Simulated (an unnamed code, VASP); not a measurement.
## YHg: VASP beside the unnamed code

File INCAR:

```
SYSTEM = YHg
ALGO = Normal
EDIFF = 1E-6
ENCUT = 520
ISIF = 2
ISMEAR = -1
LASPH = .TRUE.
LCHARG = .FALSE.
LREAL = .FALSE.
LWAVE = .FALSE.
NBANDS = 18
NELM = 60
PREC = Accurate
SIGMA = 0.08
```

The input KPOINTS:

```
k-points
0
G
  11 11 11
  0 0 0
```

The input POSCAR:

```
YHg
1.0
    3.6820000000      0.0184100000      0.0184100000
    0.0184100000      3.6820000000      0.0184100000
    0.0184100000      0.0184100000      3.6820000000
Y Hg
1 1
Direct
    0.5000000000      0.5000000000      0.5000000000
    0.0000000000      0.0000000000      0.0000000000
```

Input for the unnamed code:

```yaml
crystal:
  lattice:
    - [3.682, 0.01841, 0.01841]
    - [0.01841, 3.682, 0.01841]
    - [0.01841, 0.01841, 3.682]
  atoms:
    - { symbol: "Y", position: [0.5, 0.5, 0.5] }
    - { symbol: Hg, position: [0.0, 0.0, 0.0] }
kpoints:
  mp_grid: { grid: [11, 11, 11] }
  band_path:
    path:
      - [0.0, 0.0, 0.0]
      - [0.5, 0.5, 0.5]
      - [0.5098274679, 0.4901725321, 0.5]
      - [0.5, -0.4901725321, 0.4901725321]
      - [0.5, 0.0, 0.0]
      - [0.0, 0.0, 0.0]
      - [0.4950862661, -0.4950862661, 0.0]
      - [0.5049137339, 0.0, 0.4950862661]
      - [0.5, 0.0, 0.5]
    npoints: 5
scf:
  occupations: { method: fermi_dirac, width: 0.08 }
hamiltonian:
  xc: lda
  pseudopotentials: { kind: all_electron, lapw: { basis_error: 0.00025 } }
output:
  forces: true
  stress: true
  eigenvalues: true
```

Change from the starting cell: equal xy, yz and zx shear strains of +1 %.

Alike in both runs: task single point; functional LDA; k mesh 11 × 11 × 11; occupations fermi-dirac, width 0.08 eV; no spin polarisation.

|  | VASP | unnamed code |
| --- | --- | --- |
| version | VASP 6.6.1 | unnamed code |
| potentials or method | VASP PAW LDA potentials, release 64 (Y_sv, Hg), cutoff 520 eV | all-electron LAPW, scalar-relativistic |

The unnamed code gave:

| Item | Value |
| --- | --- |
| pressure (GPa) | -3.5 |
| traceless stress, the component that is largest in VASP (GPa) | -0.32 |

Task: What did VASP give for the same quantities?

Result: Pressure (GPa): -3.3; traceless stress, the component that is largest in VASP (GPa): -0.33.

LDA's correlation is that of Perdew and Zunger in VASP and of Perdew and Wang (1992) in the unnamed code. The unnamed code ran all-electron here, and VASP with PAW potentials.

Spin-orbit coupling is off throughout.

How long it took:

- unnamed code: 71 s of wall time on 1 thread of an Arm Neoverse V2, started by `dft run input.yaml --threads 1 --pin off --max-ram 3072MiB --backend cpu --events-out ev --progress --plain --runs-dir out`.

Each run was timed once on a host shared with other jobs, which can slow it. A time includes anything else that the run computed. The unnamed code was a development build. These times show the scale of the cost.
